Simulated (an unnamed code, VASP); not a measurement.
**One calculation of Na4AlO, two programs**

```
Na Al O
1.0
     6.56857    0.00000    0.00000
     0.00000    6.56857    0.00000
     0.00000    0.00000    6.06225
Na Al O
8 2 2
Direct
  0.75764 0.37212 0.00000
  0.24236 0.62788 0.00000
  0.37212 0.24236 0.00000
  0.24236 0.37212 0.50000
  0.75764 0.62788 0.50000
  0.62788 0.75764 0.00000
  0.62788 0.24236 0.50000
  0.37212 0.75764 0.50000
  0.00000 0.00000 0.75000
  0.00000 0.00000 0.25000
  0.50000 0.50000 0.75000
  0.50000 0.50000 0.25000
```

Alike in both runs: functional PBE; k mesh 6 × 6 × 6; occupations gaussian, width 0.1 eV; no spin polarisation.

The unnamed code relaxed the structure, and its values are those at the end. VASP's run is a single point on that final structure, the one shown.

```csv
,VASP,unnamed code
version,VASP 6.6.1,unnamed code
potentials or method,"VASP PAW PBE potentials, release 64 (Na_pv, Al, O)","scalar-relativistic, plane waves, PAW"
plane-wave cutoff (eV),520,420
valence electrons in the cell,74,90
```

```tsv
	VASP	unnamed code	unnamed code less VASP
gap on the k mesh at the Fermi level (eV)	none	none	-
pressure (GPa)	0.0	0.0	-0.03
rms of the force components (eV/Å)	0.006	0.001	-0.0049
```

A gap of «none» marks a metal or a gap that the smearing closes. VASP's potentials hold 74 valence electrons a cell and the unnamed code's 90, so a difference there can come from the potentials and not from the codes.

Cost of the runs:

- unnamed code: 5.1 min of wall time on 1 thread of an Intel Xeon at 2.7 GHz, started by `dft run input.yaml --threads 1 --pin off --max-ram 2560MiB --backend cpu --events-out ev --progress --plain --runs-dir out`.

Each time is that of a single run on a shared host, so it is rough. The unnamed code's time covers its whole relaxation, of 6 steps. The unnamed code was a development build. These times show the scale of the cost.
